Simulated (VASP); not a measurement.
Wanted: the native input for a VASP 6.6.1 run.

- Task: single point
- Functional: PBEsol
- Potentials or basis: VASP PAW PBE potentials, release 64 (Al, Co)
- Cutoff: 520 eV
- k mesh: 1 × 1 × 19
- Occupations: gaussian, width 0.05 eV
- Spin: no spin polarisation
- Dipole correction: no
- Further INCAR settings: ALGO = Normal; EDIFF = 1e-07; NBANDS = 34

The structure of AlCo lies in POSCAR:

```
AlCo
1.0
   13.2000000000      0.0000000000      0.0000000000
    0.0000000000     13.5000000000      0.0000000000
    0.0000000000      0.0000000000      2.5503469509
Al Co
4 4
Direct
    0.3233509395      0.3273154632      0.0000000000
    0.3490728146      0.5685998259      0.0000000000
    0.5701819482      0.3524241444      0.0000000000
    0.5401746215      0.5392808908      0.0000000000
    0.4274024905      0.4289944098      0.5000000000
    0.4718228817      0.6680817560      0.5000000000
    0.6719092766      0.4724593896      0.5000000000
    0.6460850274      0.6428441205      0.5000000000
```

The input as run:

INCAR

```
SYSTEM = AlCo
  ALGO = Normal
  EDIFF = 1E-7
  ENCUT = 520
  GGA = PS
  ISIF = 2
  ISMEAR = 0
  LASPH = .TRUE.
  LCHARG = .TRUE.
  LELF = .TRUE.
  LREAL = .FALSE.
  LVHAR = .TRUE.
  LWAVE = .FALSE.
  NBANDS = 34
  NELM = 60
  PREC = Accurate
  SIGMA = 0.05
```

KPOINTS

```
k-points
0
G
  1 1 19
  0 0 0
```

Potentials or basis: VASP PAW PBE potentials, release 64 (Al, Co).

Command:

```bash
$ cat potpaw_PBE.64/Al/POTCAR potpaw_PBE.64/Co/POTCAR > POTCAR
$ mpirun -np 1 vasp_std > vasp.out
```

Results of the run:

* Largest force: 0.031 eV/Å
* Band gap on the k mesh: zero (bands 24 and 25 overlap by 0.53 eV)

Caveat: the PAW data sets were made with another functional, which shifts forces and pressure a little; the run has no spin polarisation.

It took 3.3 min on 1 thread of Intel(R) Xeon(R) 6975P-C (Granite Rapids), with other jobs on the host, peak memory 0.5 GiB.
